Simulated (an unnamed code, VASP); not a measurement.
TiO2: VASP beside the unnamed code

The input POSCAR:

```
TiO2
1.0
    4.6435666698      0.0000000000      0.0000000000
    0.0000000000      4.6435666698      0.0000000000
    0.0000000000      0.0000000000      2.9636457803
Ti O
2 4
Direct
    0.0000000000      0.0000000000      0.0000000000
    0.5000000000      0.5000000000      0.5000000000
    0.3051199248      0.3051199248      0.0000000000
    0.6948800752      0.6948800752      0.0000000000
    0.1948800752      0.8051199248      0.5000000000
    0.8051199248      0.1948800752      0.5000000000
```

File INCAR.step1:

```
SYSTEM = TiO2
  ALGO = Normal
  EDIFF = 1E-5
  ENCUT = 660
  GGA = PE
  GGA_COMPAT = .FALSE.
  ISMEAR = 0
  LASPH = .TRUE.
  LCHARG = .FALSE.
  LREAL = .FALSE.
  LWAVE = .TRUE.
  NBANDS = 33
  NELM = 120
  PREC = Accurate
  SIGMA = 0.02
```

INCAR.step2

```
SYSTEM = TiO2
  ALGO = Normal
  EDIFF = 1E-6
  ENCUT = 660
  GGA_COMPAT = .FALSE.
  ISIF = 2
  ISMEAR = 0
  ISTART = 1
  LASPH = .TRUE.
  LCHARG = .TRUE.
  LELF = .TRUE.
  LMIXTAU = .TRUE.
  LREAL = .FALSE.
  LVHAR = .TRUE.
  LWAVE = .FALSE.
  METAGGA = R2SCAN
  NBANDS = 33
  NELM = 120
  PREC = Accurate
  SIGMA = 0.02
```

Contents of KPOINTS:

```
k-points
0
G
  6 6 10
  0 0 0
```

Input for the unnamed code:

```yaml
crystal:
  lattice:
    - [4.6435666698, 0.0, 0.0]
    - [0.0, 4.6435666698, 0.0]
    - [0.0, 0.0, 2.9636457803]
  atoms:
    - { symbol: Ti, position: [0.0, 0.0, 0.0] }
    - { symbol: Ti, position: [0.5, 0.5, 0.5] }
    - { symbol: O, position: [0.3051199248, 0.3051199248, 0.0] }
    - { symbol: O, position: [0.6948800752, 0.6948800752, 0.0] }
    - { symbol: O, position: [0.1948800752, 0.8051199248, 0.5] }
    - { symbol: O, position: [0.8051199248, 0.1948800752, 0.5] }
basis:
  ecutwfc: 500
kpoints:
  mp_grid: { grid: [6, 6, 10] }
  band_path:
    path:
      - [[0.0, 0.0, 0.0], [0.0, 0.5, 0.0], [0.5, 0.5, 0.0], [0.0, 0.0, 0.0], [0.0, 0.0, 0.5], [0.0, 0.5, 0.5], [0.5, 0.5, 0.5], [0.0, 0.0, 0.5]]
      - [[0.0, 0.5, 0.0], [0.0, 0.5, 0.5]]
      - [[0.5, 0.5, 0.0], [0.5, 0.5, 0.5]]
    npoints: 10
hamiltonian:
  xc: r2scan
  pseudopotentials: { kind: paw, paw: { folder: soft_1 } }
scf:
  occupations: { method: gaussian, width: 0.02 }
  n_extra_bands: 9
output:
  forces: true
  stress: true
  eigenvalues: true
```

Alike in both runs: task single point; functional r2SCAN; k mesh 6 × 6 × 10; occupations gaussian, width 0.02 eV; no spin polarisation.

|  | VASP | unnamed code |
| --- | --- | --- |
| version | VASP 6.6.1 | unnamed code |
| potentials or method | VASP PAW PBE potentials, release 64 (Ti_sv, O) | scalar-relativistic, plane waves, PAW |
| plane-wave cutoff (eV) | 660 | 500 |
| valence electrons in the cell | 48 | 48 |

|  | VASP | unnamed code | unnamed code less VASP |
| --- | --- | --- | --- |
| gap on the k mesh at the Fermi level (eV) | 2.20 | 2.19 | -0.005 |
| least direct gap on the mesh (eV) | 2.20 | 2.19 | -0.005 |
| pressure (GPa) | -4.3 | -5.1 | -0.79 |
| traceless stress, the component that is largest in VASP (GPa) | 0.69 | 0.26 | -0.431 |
| rms of the force components (eV/Å) | 0.012 | 0.026 | +0.0139 |

VASP's potentials were made for PBE, not for r2SCAN. Atom by atom the forces differ by 0.014 eV/Å (rms over components).

Cost of the runs:

- unnamed code: 6.1 s of wall time on 2 threads of an Intel Xeon 6975P-C (Granite Rapids), started by `dft run input.yaml --threads 2 --pin off --max-ram 5120MiB --backend cpu --events-out ev --progress --plain --runs-dir out`.

Each run was timed once on a host shared with other jobs, which can slow it. A time includes anything else that the run computed. The unnamed code was a development build.
